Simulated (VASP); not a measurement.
A run of VASP 6.6.1:

The input INCAR:

```
PREC     = Accurate       # precision mode
ENCUT    = 500            # plane-wave cutoff, eV
EDIFF    = 1E-6           # SCF threshold, eV
ISMEAR   = 0              # smearing method
SIGMA    = 0.15           # smearing width, eV
LREAL    = F              # projectors in reciprocal space
LASPH    = T              # aspherical terms in the spheres
NELM     = 120            # most SCF steps
ALGO     = Normal         # electronic algorithm
ISIF     = 2              # what is computed and relaxed
LWAVE    = F              # write WAVECAR
LCHARG   = T              # write CHGCAR
GGA      = PE             # functional
LELF     = T              # ELF
LVHAR    = T            
NBANDS   = 26             # bands
GGA_COMPAT= F
```

Contents of KPOINTS:

```
regular mesh
0
Gamma
  4 4 2
```

The input POSCAR:

```
In2SiS
1.0
    3.5733732292      0.0000000000      0.0000000000
    0.0000000000      3.5733732292      0.0000000000
    0.0000000000      0.0000000000      6.6434851388
In Si S
2 1 1
Direct
    0.0000000000      0.0000000000      0.7569750692
    0.0000000000      0.0000000000      0.2430249308
    0.5000000000      0.5000000000      0.5000000000
    0.5000000000      0.5000000000      0.0000000000
```

Potentials or basis: VASP PAW PBE potentials, release 64 (In_d, Si, S).

Launch:

```sh
$ cat potpaw_PBE.64/In_d/POTCAR potpaw_PBE.64/Si/POTCAR potpaw_PBE.64/S/POTCAR > POTCAR
$ mpirun -np 1 vasp_std > vasp.out
```

Hardware: 1 thread of Intel Xeon 8259CL, with other jobs on the host.

Task: Estimate the wall time of this run.

Result: Run time: 28 s on 1 thread of Intel Xeon 8259CL, with other jobs on the host, peak memory 0.19 GiB. Counts: scf iterations 12, k points 12.
